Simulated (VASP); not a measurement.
# Zn2CdTe3 (I4/mmm) in VASP: notebook

The runs below take Zn2CdTe3 through single point, with PBE.

Everything below comes from runs of VASP 6.6.1. Logs are shortened: lines on timing, memory, paths and dates and some standing lists are left out, and cuts for length are marked.

### 1 The cell of the first run

It takes space group I4/mmm (No. 139, tetragonal). Conventional cell: a = 5.703 Å, b = 5.703 Å, c = 9.970 Å, α = 90.00°, β = 90.00°, γ = 90.00°. Within 2.9 Å of Zn (site symmetry 4mm) lie 1 Cd at 2.20 Å and 5 Te at 2.78 to 2.87 Å. Cd (site symmetry 4/mmm) has 2 Zn at 2.20 Å within 2.9 Å. Te (site symmetry -4m2) has 4 Zn at 2.87 Å and 4 Cd at 3.79 Å and 4 Te at 3.79 Å within 3.8 Å. Within 3.8 Å of Te (site symmetry 4/mmm) lie 2 Zn at 2.78 Å and 8 Te at 3.79 Å.

The cell was generated, and may not be a known phase.

### 2 Single point, PBE

INCAR

```
  PREC = Accurate
  ENCUT = 520
  EDIFF = 1E-6
  ISMEAR = 0
  SIGMA = 0.1
  LREAL = F
  LASPH = T
  NELM = 100
  ALGO = Normal
  ISIF = 2
  LWAVE = F
  LCHARG = F
  GGA = PE
  NBANDS = 36
```

KPOINTS

```
Automatic mesh
0
Gamma
  4 4 4
```

POSCAR

```
Zn2CdTe3
1.0
   -2.8516389300      2.8516389300      4.9851885000
    2.8516389300     -2.8516389300      4.9851885000
    2.8516389300      2.8516389300     -4.9851885000
Zn Cd Te
2 1 3
Direct
    0.7207786900      0.7207786900      0.0000000000
    0.2792213100      0.2792213100      0.0000000000
    0.5000000000      0.5000000000      0.0000000000
    0.7500000000      0.2500000000      0.5000000000
    0.2500000000      0.7500000000      0.5000000000
    0.0000000000      0.0000000000      0.0000000000
```

Potentials or basis: VASP PAW PBE potentials, release 64 (Zn, Cd, Te).

On the command line:

```sh
> cat potpaw_PBE.64/Zn/POTCAR potpaw_PBE.64/Cd/POTCAR potpaw_PBE.64/Te/POTCAR > POTCAR
> mpirun -np 1 vasp_std > vasp.out
```

OUTCAR:

```text
PREC = Accurate
   ENCUT = 520
   EDIFF = 1E-6
   ISMEAR = 0
   LREAL = F
   LASPH = T
   NELM = 100
   ISIF = 2
   GGA = PE

 ion  position               nearest neighbor table
   1  0.721  0.721  0.000-   3 2.20   6 2.78   5 2.87   4 2.87   4 2.87   5 2.87
   2  0.279  0.279  0.000-   3 2.20   6 2.78   5 2.87   4 2.87   5 2.87   4 2.87
   3  0.500  0.500  0.000-   1 2.20   2 2.20
   4  0.750  0.250  0.500-   2 2.87   1 2.87   2 2.87   1 2.87
   5  0.250  0.750  0.500-   2 2.87   1 2.87   2 2.87   1 2.87
   6  0.000  0.000  0.000-   1 2.78   2 2.78

  LATTYP: Found a body centered tetragonal cell.
 ALAT       =     5.7032778600
 C/A-ratio  =     1.7481836314

  Lattice vectors:

 A1 = (  -2.8516389300,   2.8516389300,   4.9851885000)
 A2 = (   2.8516389300,  -2.8516389300,   4.9851885000)
 A3 = (   2.8516389300,   2.8516389300,  -4.9851885000)

Analysis of symmetry for initial positions (statically):
=====================================================================
 Subroutine PRICEL returns:
 Original cell was already a primitive cell.

 Routine SETGRP: Setting up the symmetry group for a
 body centered tetragonal supercell.

 Subroutine GETGRP returns: Found 16 space group operations
 (whereof 16 operations were pure point group operations)
 out of a pool of 16 trial point group operations.

The static configuration has the point symmetry D_4h.

Analysis of symmetry for dynamics (positions and initial velocities):
=====================================================================
 Subroutine PRICEL returns:
 Original cell was already a primitive cell.

 Routine SETGRP: Setting up the symmetry group for a
 body centered tetragonal supercell.

 Subroutine GETGRP returns: Found 16 space group operations
 (whereof 16 operations were pure point group operations)
 out of a pool of 16 trial point group operations.

The dynamic configuration has the point symmetry D_4h.

 Subroutine INISYM returns: Found 16 space group operations
 (whereof 16 operations are pure point group operations),
 and found     1 'primitive' translations

----------------------------------------------------------------------------------------

                                     Primitive cell

  volume of cell :     162.1551

  direct lattice vectors                    reciprocal lattice vectors
    -2.851638930  2.851638930  4.985188500     0.000000000  0.175337766  0.100297110
     2.851638930 -2.851638930  4.985188500     0.175337766  0.000000000  0.100297110
     2.851638930  2.851638930 -4.985188500     0.175337766  0.175337766  0.000000000

  length of vectors
     6.412159820  6.412159820  6.412159820     0.201997135  0.201997135  0.247965047

  position of ions in fractional coordinates (direct lattice)
     0.720778690  0.720778690  0.000000000
     0.279221310  0.279221310  0.000000000
     0.500000000  0.500000000  0.000000000
     0.750000000  0.250000000  0.500000000
     0.250000000  0.750000000  0.500000000
     0.000000000  0.000000000  0.000000000

  ion indices of the primitive-cell ions
   primitive index   ion index
                 1           1
                 2           2
                 3           3
                 4           4
                 5           5
                 6           6

----------------------------------------------------------------------------------------

 KPOINTS: Automatic mesh

Automatic generation of k-mesh.
 Grid dimensions read from file:
 generate k-points for:    4    4    4

 Generating k-lattice:

  Cartesian coordinates                     Fractional coordinates (reciprocal lattice)
     0.000000000  0.043834442  0.025074278     0.250000000 -0.000000000  0.000000000
     0.043834442  0.000000000  0.025074278    -0.000000000  0.250000000  0.000000000
     0.043834442  0.043834442  0.000000000     0.000000000  0.000000000  0.250000000

  Length of vectors
     0.050499284  0.050499284  0.061991262

  Shift w.r.t. Gamma in fractional coordinates (k-lattice)
     0.000000000  0.000000000  0.000000000

 Subroutine IBZKPT returns following result:
 ===========================================

 Found     13 irreducible k-points:

 Following reciprocal coordinates:
            Coordinates               Weight
  0.000000  0.000000  0.000000      1.000000
  0.250000  0.000000 -0.000000      8.000000
  0.500000  0.000000 -0.000000      4.000000
  0.250000  0.250000 -0.000000      8.000000
  0.500000  0.250000 -0.000000     16.000000
 -0.250000  0.250000  0.000000      4.000000
  0.500000  0.500000 -0.000000      2.000000
  0.250000  0.250000  0.250000      2.000000
 -0.250000  0.250000  0.250000      4.000000
  0.500000  0.500000  0.250000      4.000000
 -0.250000  0.500000  0.250000      8.000000
 -0.250000 -0.250000  0.250000      2.000000
  0.500000  0.500000  0.500000      1.000000
   k-points           NKPTS =     13   k-points in BZ     NKDIM =     13   number of bands    NBANDS=     36
   number of dos      NEDOS =    301   number of ions     NIONS =      6
   total plane-waves  NPLWV = 110592
   dimension x,y,z NGX =    48 NGY =   48 NGZ =   48
   dimension x,y,z NGXF=    96 NGYF=   96 NGZF=   96
   ions per type =               2   1   3
   NGX,Y,Z   is equivalent  to a cutoff of  12.44, 12.44, 12.44 a.u.
   NGXF,Y,Z  is equivalent  to a cutoff of  24.89, 24.89, 24.89 a.u.
 SYSTEM =  unknown system
   PREC   = accura    normal or accurate (medium, high low for compatibility)
   ISTART =      0    job   : 0-new  1-cont  2-samecut
   ICHARG =      2    charge: 1-file 2-atom 10-const
   ISPIN  =      1    spin polarized calculation?
   LNONCOLLINEAR =      F non collinear calculations
   LSORBIT =      F    spin-orbit coupling
   LASPH  =      T    aspherical Exc in radial PAW
   ENCUT  =  520.0 eV  38.22 Ry    6.18 a.u.  11.92 11.92 11.92*2*pi/ulx,y,z
   NELM   =    100;   NELMIN=  2; NELMDL= -5     # of ELM steps
   EDIFF  = 0.1E-05   stopping-criterion for ELM
   LREAL  =      F    real-space projection
   EDIFFG = 0.1E-04   stopping-criterion for IOM
   NSW    =      0    number of steps for IOM
   IBRION =     -1    ionic relax: 0-MD 1-quasi-New 2-CG
   NFREE  =      0    steps in history (QN), initial steepest desc. (CG)
   ISIF   =      2    stress and relaxation
   ISYM   =      2    0-nonsym 1-usesym 2-fastsym
   POTIM  = 0.5000    time-step for ionic-motion
   TEBEG  =    0.0;   TEEND  =   0.0 temperature during run
   PSTRESS=    0.0 pullay stress
   NELECT =      54.0000    total number of electrons
   NUPDOWN=      -1.0000    fix difference up-down
   EMIN   =  10.00;   EMAX   =-10.00  energy-range for DOS
   EFERMI =   0.00;   METHOD = LEGACY
   ISMEAR =     0;   SIGMA  =   0.10  broadening in eV -4-tet -1-fermi 0-gaus
   EFERMI_NEDOS =   21; number of points for ismear=-14 and -15
   IALGO  =     38    algorithm
   IMIX   =      4    mixing-type and parameters
     AMIX     =   0.40;   BMIX     =  1.00
     AMIX_MAG =   1.60;   BMIX_MAG =  1.00
  volume/ion in A,a.u.               =      27.03       182.38
  Fermi-wavevector in a.u.,A,eV,Ry     =   1.134739  2.144345 17.519296  1.287632
  Thomas-Fermi vector in A             =   2.271443
   LORBIT       =      0    0 simple, 1 ext, 2 COOP (PROOUT), +10 PAW based schemes
   GGA     = PE    functional components
   LHFCALC =     F    Hartree Fock is set to
   AEXX    =    0.0000 exact exchange contribution
   IVDW    =     0    specifies the selected vdW correction
   LEPSILON=     F    determine dielectric tensor
   LRPA    =     F    only Hartree local field effects (RPA)
 non-spin polarized calculation
 Gauss-broadening in eV      SIGMA  =   0.10
  energy-cutoff  :      520.00
  volume of cell :      162.16
 maximum number of plane-waves:      4383
   NGX = 23   NGY = 23   NGZ = 23

 number of electron      53.9999988 magnetization

 Free energy of the ion-electron system (eV)
  ---------------------------------------------------
  ext. energy  EPLUGINS =         0.00000000
  ---------------------------------------------------
  free energy    TOTEN  =       -10.36797165 eV

  energy without entropy =      -10.34014366  energy(sigma->0) =      -10.35405765

 E-fermi :   4.0055     XC(G=0):  -9.5864

 val. band max:        4.0000157424   @ k =   0.5000   0.2500  -0.0000
 cond. band min:       4.0931424643   @ k =  -0.2500   0.5000   0.2500
 fundamental gap:      0.0931267220
 Fermi energy:         4.0054887607

 k-point     1 :       0.0000    0.0000    0.0000
  band No.  band energies     occupation
      1      -8.1114      2.00000
      2      -6.4867      2.00000
      3      -6.0766      2.00000
      4      -5.8543      2.00000
      5      -5.1392      2.00000
      6      -5.1392      2.00000
[... 28 lines left out ...]
     35      10.9672      0.00000
     36      12.3738      0.00000

 k-point     2 :       0.2500    0.0000   -0.0000
  band No.  band energies     occupation
      1      -7.8561      2.00000
      2      -6.6365      2.00000
      3      -6.0978      2.00000
      4      -6.0083      2.00000
      5      -5.1390      2.00000
      6      -5.1233      2.00000
[... 28 lines left out ...]
     35      10.4530      0.00000
     36      11.3924      0.00000

 k-point     3 :       0.5000    0.0000   -0.0000
  band No.  band energies     occupation
      1      -7.3106      2.00000
      2      -7.0972      2.00000
      3      -6.1882      2.00000
      4      -6.0819      2.00000
      5      -5.1389      2.00000
      6      -5.1183      2.00000
[... 28 lines left out ...]
     35       9.3849      0.00000
     36      11.2054      0.00000
[... 313 lines left out ...]
 k-point    12 :      -0.2500   -0.2500    0.2500
  band No.  band energies     occupation
      1      -7.9071      2.00000
      2      -6.5273      2.00000
      3      -6.2720      2.00000
      4      -6.0255      2.00000
      5      -5.1398      2.00000
      6      -5.1398      2.00000
[... 28 lines left out ...]
     35      10.4442      0.00000
     36      11.3010      0.00000

 k-point    13 :       0.5000    0.5000    0.5000
  band No.  band energies     occupation
      1      -7.6209      2.00000
      2      -6.6721      2.00000
      3      -6.5664      2.00000
      4      -5.9717      2.00000
      5      -5.1399      2.00000
      6      -5.1399      2.00000
[... 28 lines left out ...]
     35       9.2402      0.00000
     36       9.2402      0.00000

------------------------ aborting loop because EDIFF is reached ----------------------------------------

  FORCE on cell =-STRESS in cart. coord.  units (eV):
  Direction    XX          YY          ZZ          XY          YZ          ZX
  --------------------------------------------------------------------------------------
  -------------------------------------------------------------------------------------
  Total       -1.2497664     -1.2497664     18.1789331      0.0000000     -0.0000000      0.0000000
  in kB      -12.3483462    -12.3483462    179.6173683      0.0000000     -0.0000000      0.0000000
  external PRESSURE =      51.6402253 kB  Pullay stress =       0.0000000 kB

 VOLUME and BASIS-vectors are now :
 -----------------------------------------------------------------------------
  energy-cutoff  :      520.00
  volume of cell :      162.16
      direct lattice vectors                 reciprocal lattice vectors
    -2.851638930  2.851638930  4.985188500     0.000000000  0.175337766  0.100297110
     2.851638930 -2.851638930  4.985188500     0.175337766  0.000000000  0.100297110
     2.851638930  2.851638930 -4.985188500     0.175337766  0.175337766  0.000000000

 POSITION                                       TOTAL-FORCE (eV/Angst)
 -----------------------------------------------------------------------------------
      0.00000      0.00000      7.18644        -0.000000     -0.000000      4.225784
      0.00000      0.00000      2.78394         0.000000      0.000000     -4.225784
      0.00000      0.00000      4.98519         0.000000      0.000000      0.000000
      0.00000      2.85164      2.49259         0.000000      0.000000     -0.000000
      2.85164      0.00000      2.49259         0.000000      0.000000     -0.000000
      0.00000      0.00000      0.00000         0.000000      0.000000      0.000000
 -----------------------------------------------------------------------------------
    total drift:                                0.000000      0.000000     -0.000000

  FREE ENERGIE OF THE ION-ELECTRON SYSTEM (eV)
  ---------------------------------------------------
  free  energy   TOTEN  =       -10.3679716460 eV

  energy  without entropy=      -10.3401436606  energy(sigma->0) =      -10.35405765
```

Run time: 48 s. Hardware: 1 thread of AMD EPYC 9R45 (Zen 5), shared host; peak memory 0.32 GiB.

Results:

- Free energy: -10.3680 eV
- Pressure: 5.2 GPa
- Largest force: 4.226 eV/Å
- Band gap on the k mesh: zero (bands 27 and 28 overlap by 1.21 eV)

Forces in eV/Å, atoms in the order of the input:
```
Zn   0.000  0.000  4.226
Zn   0.000  0.000 -4.226
Cd   0.000  0.000  0.000
Te   0.000  0.000  0.000
Te   0.000  0.000  0.000
Te   0.000  0.000  0.000
```

Caveat: the stress differs along the axes, from -1 to 18 GPa; spin-orbit coupling is left out, which moves the levels of the heavy elements; forces of over 1 eV/Å act on the atoms, so gaps and moduli don't describe the material at rest.

### 3 Single point, PBE

This run uses another cell than the first one, of 28.07 Å³/atom.

INCAR

```
PREC = Accurate ; ENCUT = 520
EDIFF = 1E-6 ; ISMEAR = 0
SIGMA = 0.1 ; LREAL = False
LASPH = True ; NELM = 100
ALGO = Normal ; ISIF = 2
LWAVE = False ; LCHARG = False
GGA = PE ; NBANDS = 36
```

KPOINTS is that of step 2.

POSCAR

```
Zn2CdTe3
1.0
   -2.7684945356      2.7684945356      5.4927904285
    2.7684945356     -2.7684945356      5.4927904285
    2.7684945356      2.7684945356     -5.4927904285
Zn Cd Te
2 1 3
Direct
    0.7492318889      0.7492318889      0.0000000000
    0.2507681111      0.2507681111      0.0000000000
    0.5000000000      0.5000000000      0.0000000000
    0.7500000000      0.2500000000      0.5000000000
    0.2500000000      0.7500000000      0.5000000000
    0.0000000000      0.0000000000      0.0000000000
```

Potentials or basis: VASP PAW PBE potentials, release 64 (Zn, Cd, Te).

On the command line:

```sh
> cat potpaw_PBE.64/Zn/POTCAR potpaw_PBE.64/Cd/POTCAR potpaw_PBE.64/Te/POTCAR > POTCAR
> mpirun -np 1 vasp_std > vasp.out
```

OUTCAR:

```text
PREC = Accurate
   ENCUT = 520
   EDIFF = 1E-6
   ISMEAR = 0
   LREAL = False
   LASPH = True
   NELM = 100
   ISIF = 2
   GGA = PE

 ion  position               nearest neighbor table
   1  0.749  0.749  0.000-   3 2.74   6 2.75   5 2.77   4 2.77   4 2.77   5 2.77
   2  0.251  0.251  0.000-   3 2.74   6 2.75   5 2.77   4 2.77   5 2.77   4 2.77
   3  0.500  0.500  0.000-   1 2.74   2 2.74
   4  0.750  0.250  0.500-   2 2.77   1 2.77   2 2.77   1 2.77
   5  0.250  0.750  0.500-   2 2.77   1 2.77   2 2.77   1 2.77
   6  0.000  0.000  0.000-   1 2.75   2 2.75
[... 700 lines left out ...]
  -------------------------------------------------------------------------------------
  Total        0.0894920      0.0894920      0.1471951      0.0000000     -0.0000000      0.0000000
  in kB        0.8514403      0.8514403      1.4004373      0.0000000     -0.0000000      0.0000000
  external PRESSURE =       1.0344393 kB  Pullay stress =       0.0000000 kB

 VOLUME and BASIS-vectors are now :
 -----------------------------------------------------------------------------
  energy-cutoff  :      520.00
  volume of cell :      168.40
      direct lattice vectors                 reciprocal lattice vectors
    -2.768494536  2.768494536  5.492790429     0.000000000  0.180603571  0.091028414
     2.768494536 -2.768494536  5.492790429     0.180603571  0.000000000  0.091028414
     2.768494536  2.768494536 -5.492790429     0.180603571  0.180603571  0.000000000

 POSITION                                       TOTAL-FORCE (eV/Angst)
 -----------------------------------------------------------------------------------
      0.00000      0.00000      8.23075         0.000000      0.000000      0.047971
      0.00000      0.00000      2.75483        -0.000000     -0.000000     -0.047971
      0.00000      0.00000      5.49279        -0.000000     -0.000000     -0.000000
      0.00000      2.76849      2.74640        -0.000000     -0.000000      0.000000
      2.76849      0.00000      2.74640        -0.000000     -0.000000      0.000000
      0.00000      0.00000      0.00000        -0.000000     -0.000000     -0.000000
 -----------------------------------------------------------------------------------
    total drift:                                0.000000      0.000000     -0.000000

  FREE ENERGIE OF THE ION-ELECTRON SYSTEM (eV)
  ---------------------------------------------------
  free  energy   TOTEN  =       -11.8516146456 eV

  energy  without entropy=      -11.8124098741  energy(sigma->0) =      -11.83201226
```

OSZICAR:

```text
N       E                     dE             d eps       ncg     rms          rms(c)
DAV:   1     0.358950506283E+03    0.35895E+03   -0.23215E+04   936   0.150E+03
DAV:   2     0.197139530736E+02   -0.33924E+03   -0.32768E+03   940   0.351E+02
DAV:   3    -0.114472298303E+02   -0.31161E+02   -0.30606E+02  1092   0.107E+02
DAV:   4    -0.124202711150E+02   -0.97304E+00   -0.96232E+00  1056   0.167E+01
DAV:   5    -0.124393279860E+02   -0.19057E-01   -0.19054E-01  1168   0.241E+00    0.893E+00
DAV:   6    -0.118567981321E+02    0.58253E+00   -0.28386E+00  1140   0.237E+01    0.669E+00
DAV:   7    -0.118557644062E+02    0.10337E-02   -0.39756E-01  1080   0.646E+00    0.297E+00
DAV:   8    -0.118516773622E+02    0.40870E-02   -0.22552E-02  1044   0.118E+00    0.580E-01
DAV:   9    -0.118515250903E+02    0.15227E-03   -0.17498E-03  1224   0.321E-01    0.165E-01
DAV:  10    -0.118515905464E+02   -0.65456E-04   -0.33902E-04  1088   0.124E-01    0.761E-02
DAV:  11    -0.118516137314E+02   -0.23185E-04   -0.50743E-05  1044   0.617E-02    0.200E-02
DAV:  12    -0.118516147952E+02   -0.10638E-05   -0.74292E-06  1060   0.332E-02    0.692E-03
DAV:  13    -0.118516146456E+02    0.14958E-06   -0.11720E-06   696   0.701E-03
   1 F= -.11851615E+02 E0= -.11832012E+02  d E =-.392048E-01
```

It took 54 s on 1 thread of AMD EPYC 9R45 (Zen 5), shared host; peak memory 0.36 GiB.

Results:

```
Free energy            : -11.8516 eV
Pressure               : 0.1 GPa
Largest force          : 0.048 eV/Å
Band gap on the k mesh : zero (bands 27 and 28 overlap by 1.16 eV)
```

Forces in eV/Å, atoms in the order of the input:
```
Zn   0.000  0.000  0.048
Zn   0.000  0.000 -0.048
Cd   0.000  0.000  0.000
Te   0.000  0.000  0.000
Te   0.000  0.000  0.000
Te   0.000  0.000  0.000
```

Caveat: spin-orbit coupling is left out, which moves the levels of the heavy elements.

The gap in the log of VASP goes by the Fermi energy; the results here count the filled bands.